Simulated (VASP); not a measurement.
Here is a VASP 6.6.1 calculation.

INCAR

```
SYSTEM = ScIr
PREC = Accurate
ENCUT = 400
EDIFF = 1E-8
ISMEAR = -1
SIGMA = 0.05
LREAL = .False.
LASPH = .True.
NELM = 120
ALGO = Normal
ISIF = 2
LWAVE = .False.
LCHARG = .False.
GGA = CA
LEFG = .True.
NBANDS = 17
GGA_COMPAT = .False.
```

Contents of KPOINTS:

```
regular mesh
0
Gamma
  9 9 9
  0 0 0
```

POSCAR

```
ScIr
1.0
    3.2060000000      0.0000000000      0.0000000000
    0.0000000000      3.2060000000      0.0000000000
    0.0000000000      0.0000000000      3.2060000000
Sc Ir
1 1
Direct
    0.4100000000      0.4100000000      0.4100000000
    0.0900000000      0.0900000000      0.0900000000
```

Potentials or basis: VASP PAW LDA potentials, release 64 (Sc_sv, Ir).

Run with:

```sh
$ cat potpaw_LDA.64/Sc_sv/POTCAR potpaw_LDA.64/Ir/POTCAR > POTCAR
$ mpirun -np 1 vasp_std > vasp.out
```

Task: Estimate the band gap on the k mesh.

Result: Zero (bands 10 and 11 overlap by 0.91 eV).

Task: Estimate the pressure.

Result: 73.8 GPa.

Electric field gradients, principal values (V/Å²):
| atom | least | middle | greatest (by size) |
| --- | --- | --- | --- |
| 1 Sc | -53.168 | -53.168 | 106.336 |
| 2 Ir | 157.745 | 157.745 | -315.490 |

Caveat: the cell differs from its parent crystal (shortest bond scaled by 0.64); atoms lie so close that the PAW spheres overlap strongly, which falsifies energies and pressures; the cell stands under pressure; without QUAD_EFG the Cq values of the log hold for a quadrupole moment of 1 mb, not for the nuclei; spin-orbit coupling is left out, which moves the levels of the heavy elements; forces of over 1 eV/Å act on the atoms, so gaps and moduli don't describe the material at rest.

Run time: the VASP run behind this (2 atoms in its input) took 22 s on one MPI rank of Intel Xeon 8481C. The host was shared with other jobs, which can slow a run.
